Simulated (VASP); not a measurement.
Write the native input for VASP 6.6.1 that does the following.

- Task: single point
- Functional: LDA
- Potentials or basis: VASP PAW LDA potentials, release 64 (Cs_sv, Br)
- Cutoff: 500 eV
- k mesh: 6 × 6 × 6
- Occupations: fermi-dirac, width 0.05 eV
- Spin: no spin polarisation
- Dipole correction: no
- Further INCAR settings: ALGO = Normal; EDIFF = 1e-06; NBANDS = 15

The structure of CsBr lies in POSCAR:

```
CsBr
1.0
    4.3256222200      0.0000000000      0.0000000000
    0.0000000000      4.3256222200      0.0000000000
    0.0000000000      0.0000000000      4.3256222200
Cs Br
1 1
Direct
    0.0000000000      0.0000000000      0.0000000000
    0.5000000000      0.5000000000      0.5000000000
```

These files were run (other wordings do the same):

INCAR

```
SYSTEM = CsBr
ALGO     = Normal         ! electronic algorithm
EDIFF    = 1E-6           ! SCF threshold, eV
ENCUT    = 500            ! plane-wave cutoff, eV
GGA_COMPAT= .FALSE.      
ISIF     = 2              ! what is computed and relaxed
ISMEAR   = -1             ! smearing method
LASPH    = .TRUE.         ! aspherical terms in the spheres
LCHARG   = .FALSE.        ! write CHGCAR
LREAL    = .FALSE.        ! projectors in reciprocal space
LWAVE    = .FALSE.        ! write WAVECAR
NBANDS   = 15             ! bands
NELM     = 120            ! most SCF steps
PREC     = Accurate       ! precision mode
SIGMA    = 0.05           ! smearing width, eV
```

KPOINTS

```
k-points
0
G
  6 6 6
  0 0 0
```

Potentials or basis: VASP PAW LDA potentials, release 64 (Cs_sv, Br).

The run is started by

```console
$ cat potpaw_LDA.64/Cs_sv/POTCAR potpaw_LDA.64/Br/POTCAR > POTCAR
$ mpirun -np 1 vasp_std > vasp.out
```

Results of the run:

```
Pressure               : -1.9 GPa
Band gap on the k mesh : 4.03 eV (least direct gap 4.04 eV)
```

Caveat: spin-orbit coupling is left out, which moves the levels of the heavy elements.

Wall time 20 s on 1 thread of Intel(R) Xeon(R) Platinum 8259CL CPU @ 2.50GHz (Skylake/Cascade Lake), with other jobs on the host, peak memory 0.16 GiB.
